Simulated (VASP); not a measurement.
Input of a VASP 6.6.1 run:

Contents of POSCAR:

```
Mn
1.0
    2.1653310627      0.0000000000      0.0000000000
    0.0000000000      2.1653310627      0.0000000000
    0.0000000000      0.0000000000      2.1653310627
Mn
1
Direct
    0.0000000000      0.0000000000      0.0000000000
```

INCAR.step1

```
SYSTEM = Mn
ALGO = Normal
EDIFF = 1E-4
ENCUT = 520
GGA = PE
ISMEAR = -1
LASPH = .True.
LCHARG = .False.
LREAL = .False.
LWAVE = .True.
NBANDS = 12
NELM = 60
PREC = Accurate
SIGMA = 0.1
```

The input INCAR.step2:

```
SYSTEM = Mn
ALGO = Normal
EDIFF = 1E-7
ENCUT = 520
ISIF = 2
ISMEAR = -1
ISTART = 1
LASPH = .True.
LCHARG = .False.
LMIXTAU = .True.
LREAL = .False.
LWAVE = .False.
METAGGA = R2SCAN
NBANDS = 12
NELM = 60
PREC = Accurate
SIGMA = 0.1
```

The input KPOINTS:

```
k-points
0
Gamma
  16 16 16
  0 0 0
```

Potentials or basis: VASP PAW PBE potentials, release 64 (Mn_pv).

The run is started by

```console
$ cat potpaw_PBE.64/Mn_pv/POTCAR > POTCAR
$ cp INCAR.step1 INCAR
$ mpirun -np 1 vasp_std > vasp.out
$ cp INCAR.step2 INCAR
$ mpirun -np 1 vasp_std > vasp.out
```

Problem. What does it give for the pressure?

Solution. 40.5 GPa.

Caveat: the PAW data sets were made with another functional, which shifts forces and pressure a little; the run has no spin polarisation. Spin polarisation is off, so any magnetic state and its effect on volume and gap are missing.

Cost: the r2SCAN single point behind this took 28 s of wall time on one MPI rank of Intel Xeon Platinum 8259CL (Skylake/Cascade Lake). The host was shared, so the time is rough.
